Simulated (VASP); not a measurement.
# Al3Si13C13N3 (P1) in VASP: further runs, part 2 of 2

VASP 6.6.1. The steps go on from the part before.

## (3) Single point, PBEsol

This run uses another cell than the first one, of 10.41 Å³/atom.

File INCAR:

```
PREC = Accurate
ENCUT = 520
EDIFF = 1E-6
ISMEAR = -1
SIGMA = 0.05
LREAL = Auto
LASPH = T
NELM = 80
ALGO = Normal
ISIF = 2
LWAVE = F
LCHARG = F
GGA = PS
ISYM = 0
NBANDS = 246
```

File KPOINTS:

```
Automatic mesh
0
Gamma
  1 1 1
  0.25 0.25 0.25
```

File POSCAR:

```
Al3Si13C13N3
1.0
    9.2552795870      0.0000000000      0.0000000000
    0.0000000000     10.7059575455      0.0000000000
    0.0000000000      0.0000000000     10.0877950502
Si Al C N
39 9 39 9
Direct
    0.1666320000      0.0820310000      0.2497060000
    0.1671940000      0.0822000000      0.7511690000
    0.0011950000      0.3350550000      0.2503780000
    0.0001580000      0.3330320000      0.7507730000
    0.4985550000      0.0832270000      0.2478190000
    0.4970420000      0.0841570000      0.7500360000
    0.3309300000      0.3314840000      0.7500340000
    0.1688660000      0.5832390000      0.2502100000
    0.1645830000      0.5824240000      0.7510660000
    0.0014880000      0.8346080000      0.2470810000
    0.9989680000      0.8344710000      0.7536770000
    0.8346660000      0.0831950000      0.7548940000
    0.6655690000      0.3342380000      0.2483010000
    0.6668640000      0.3336760000      0.7473320000
    0.5026260000      0.5817630000      0.2499090000
    0.5007300000      0.5810260000      0.7492050000
    0.3346500000      0.8353360000      0.7483610000
    0.8282020000      0.5814260000      0.2518520000
    0.8331130000      0.5813130000      0.7513340000
    0.6677610000      0.8366960000      0.7520610000
    0.0030540000      0.1671090000      0.0067010000
    0.3324350000      0.1654160000      0.0036480000
    0.1686660000      0.4185700000      0.4957880000
    0.1646510000      0.4180420000      0.0030060000
    0.9991550000      0.6633120000      0.0046370000
    0.6656010000      0.1649020000      0.4958820000
    0.6640100000      0.1660880000      0.0038160000
    0.4971470000      0.4148830000      0.4984010000
    0.4962450000      0.4164780000      0.0023120000
    0.3352370000      0.6657670000      0.4929570000
    0.3330110000      0.6659330000      0.0028560000
    0.1676220000      0.9156330000      0.4940700000
    0.1696740000      0.9162510000      0.0031470000
    0.8327270000      0.4173670000      0.4962940000
    0.8375850000      0.4169990000      0.0024690000
    0.6648930000      0.6674680000      0.4979520000
    0.5026280000      0.9156830000      0.4977770000
    0.5028010000      0.9209900000      0.0024940000
    0.8302210000      0.9182230000      0.0036650000
    0.3314520000      0.3336610000      0.2498350000
    0.8326750000      0.0862730000      0.2503560000
    0.3369210000      0.8338370000      0.2491180000
    0.6643990000      0.8310230000      0.2505320000
    0.9999140000      0.1674580000      0.4945320000
    0.3329160000      0.1647320000      0.4956360000
    0.9984590000      0.6689990000      0.4931230000
    0.6663540000      0.6665400000      0.0022020000
    0.8322220000      0.9196280000      0.4992540000
    0.0069230000      0.1712490000      0.1891230000
    0.3311850000      0.1595840000      0.1861750000
    0.3291890000      0.1659610000      0.6953400000
    0.1567890000      0.4233650000      0.1846590000
    0.1637380000      0.4192880000      0.6880830000
    0.9975070000      0.6691280000      0.1905540000
    0.6600370000      0.1725590000      0.1846250000
    0.6698880000      0.1668710000      0.6886440000
    0.5080530000      0.4201560000      0.1819400000
    0.4994970000      0.4169140000      0.6921420000
    0.3359270000      0.6582060000      0.1838390000
    0.1570420000      0.9173230000      0.1835890000
    0.1624200000      0.9123280000      0.6878610000
    0.8334530000      0.4149160000      0.1869930000
    0.8345870000      0.4156800000      0.6881270000
    0.6665260000      0.6589720000      0.1921120000
    0.6663400000      0.6668970000      0.6923750000
    0.5033180000      0.9245650000      0.1815510000
    0.4999660000      0.9164610000      0.6888400000
    0.8393610000      0.9175870000      0.6974630000
    0.1628530000      0.0726660000      0.4335880000
    0.1637110000      0.0796080000      0.9366950000
    0.9998200000      0.3417120000      0.4373830000
    0.9993790000      0.3305700000      0.9361010000
    0.5095100000      0.0781480000      0.4347990000
    0.5005200000      0.0876470000      0.9356550000
    0.3328040000      0.3396770000      0.4446990000
    0.3324180000      0.3347020000      0.9382290000
    0.1727910000      0.5844270000      0.4389840000
    0.1668670000      0.5875390000      0.9351770000
    0.8352280000      0.0857830000      0.9423090000
    0.6661410000      0.3318760000      0.4380790000
    0.5000460000      0.5815960000      0.4423950000
    0.3331000000      0.8305320000      0.4494280000
    0.3345570000      0.8302120000      0.9346520000
    0.8256160000      0.5811150000      0.4397290000
    0.8414910000      0.5788690000      0.9340160000
    0.6637110000      0.8295740000      0.4452540000
    0.6684610000      0.8402710000      0.9371710000
    0.9995720000      0.1662790000      0.6964930000
    0.0014670000      0.6708300000      0.6966580000
    0.3318590000      0.6642510000      0.6912260000
    0.8432440000      0.9130620000      0.1828510000
    0.0037980000      0.8383980000      0.4288540000
    0.9987990000      0.8311640000      0.9395450000
    0.8264100000      0.0878170000      0.4420000000
    0.6665800000      0.3362920000      0.9350870000
    0.4905700000      0.5779010000      0.9303380000
```

Potentials or basis: VASP PAW PBE potentials, release 64 (Si, Al, C, N).

Started as:

```console
$ cat potpaw_PBE.64/Si/POTCAR potpaw_PBE.64/Al/POTCAR potpaw_PBE.64/C/POTCAR potpaw_PBE.64/N/POTCAR > POTCAR
$ mpirun -np 1 vasp_std > vasp.out
```

It took 47 min on 1 thread of AMD EPYC 7R43 (Zen 3), shared host; peak memory 1.2 GiB.

It converged, with:

```yaml
Free_energy: -750.1890 eV
Pressure: 0.3 GPa
Largest_force: 0.047 eV/Å
Band_gap_on_the_k_mesh: 2.05 eV (least direct gap 2.06 eV)
```

Forces in eV/Å, atoms in the order of the input:
```
Si   0.009 -0.002 -0.002
Si   0.000  0.002 -0.006
Si   0.012 -0.003 -0.004
Si   0.005 -0.013 -0.007
Si   0.021 -0.005 -0.012
Si   0.008 -0.003 -0.007
Si   0.008  0.007 -0.005
Si   0.003  0.015  0.007
Si   0.014  0.009 -0.005
Si   0.003  0.002  0.006
Si   0.018 -0.007  0.008
Si   0.021 -0.003 -0.010
Si   0.020  0.008  0.011
Si   0.007  0.009  0.006
Si   0.019 -0.007  0.008
Si   0.008  0.004  0.008
Si   0.014 -0.013 -0.012
Si   0.011 -0.004  0.002
Si   0.012 -0.007 -0.009
Si   0.008 -0.004 -0.003
Si  -0.001 -0.012 -0.009
Si  -0.005  0.003 -0.017
Si  -0.008 -0.005  0.008
Si   0.005  0.004 -0.007
Si  -0.013  0.011  0.007
Si  -0.011  0.011  0.011
Si  -0.006  0.003 -0.005
Si   0.013 -0.006  0.014
Si  -0.007  0.005 -0.016
Si  -0.010  0.001  0.012
Si  -0.009 -0.033 -0.021
Si  -0.021 -0.003  0.009
Si  -0.008 -0.004 -0.007
Si  -0.008  0.002  0.005
Si  -0.010 -0.002 -0.009
Si   0.006 -0.010 -0.003
Si  -0.005 -0.012  0.005
Si  -0.009  0.008 -0.011
Si   0.002 -0.001  0.005
Al  -0.004  0.009 -0.006
Al  -0.002 -0.019  0.002
Al  -0.009 -0.002  0.000
Al   0.024  0.005  0.002
Al  -0.006 -0.001  0.016
Al   0.006  0.007  0.000
Al  -0.005  0.006  0.016
Al   0.006 -0.008 -0.017
Al   0.014  0.006 -0.003
C   -0.005  0.012  0.022
C   -0.010  0.008  0.025
C   -0.001  0.007 -0.036
C   -0.002 -0.017  0.021
C   -0.009  0.004 -0.008
C    0.000 -0.018  0.004
C    0.009 -0.028  0.020
C   -0.015 -0.005 -0.005
C   -0.020 -0.003  0.029
C   -0.008 -0.004 -0.012
C   -0.015  0.018  0.021
C    0.013  0.004  0.014
C   -0.005  0.000 -0.007
C   -0.020 -0.004  0.022
C    0.000 -0.008 -0.014
C   -0.014  0.005  0.007
C   -0.014  0.014 -0.021
C    0.016  0.008  0.019
C   -0.011  0.019 -0.010
C   -0.009  0.005 -0.015
C   -0.006  0.010  0.000
C   -0.011 -0.011  0.004
C   -0.003  0.009  0.009
C    0.002 -0.013  0.005
C   -0.022  0.010  0.003
C   -0.004 -0.003  0.003
C    0.002 -0.013 -0.010
C   -0.006 -0.009  0.003
C    0.001  0.000 -0.009
C    0.030 -0.005  0.007
C    0.011  0.008 -0.003
C    0.006  0.015  0.000
C    0.010 -0.002 -0.001
C    0.009  0.007 -0.017
C   -0.003  0.020 -0.010
C    0.001 -0.005 -0.002
C   -0.030  0.018  0.015
C    0.001  0.016 -0.001
C   -0.011 -0.033  0.002
N   -0.008  0.000 -0.019
N   -0.008 -0.001 -0.009
N   -0.008  0.017 -0.012
N   -0.025  0.007  0.024
N   -0.010  0.003  0.020
N    0.006 -0.003 -0.002
N    0.037 -0.015 -0.025
N    0.008 -0.004 -0.011
N    0.008  0.010  0.006
```

Stress tensor (GPa, compression positive):
```
 0.30  0.03 -0.07
 0.03  0.30  0.02
-0.07  0.02  0.31
```

Levels at points of the mesh, in eV from the valence-band top:
| k point | band 188 | band 189 | band 190 | band 191 | band 192 | band 193 | band 194 | band 195 | band 196 | band 197 |
| --- | --- | --- | --- | --- | --- | --- | --- | --- | --- | --- |
| (0.25, 0.25, 0.25) | -0.57 | -0.55 | -0.45 | -0.27 | -0.01 | 2.05 | 2.52 | 2.56 | 2.67 | 2.71 |

Caveat: the PAW data sets were made with another functional, which shifts forces and pressure a little; a shifted mesh leaves out Γ, where band edges can lie.
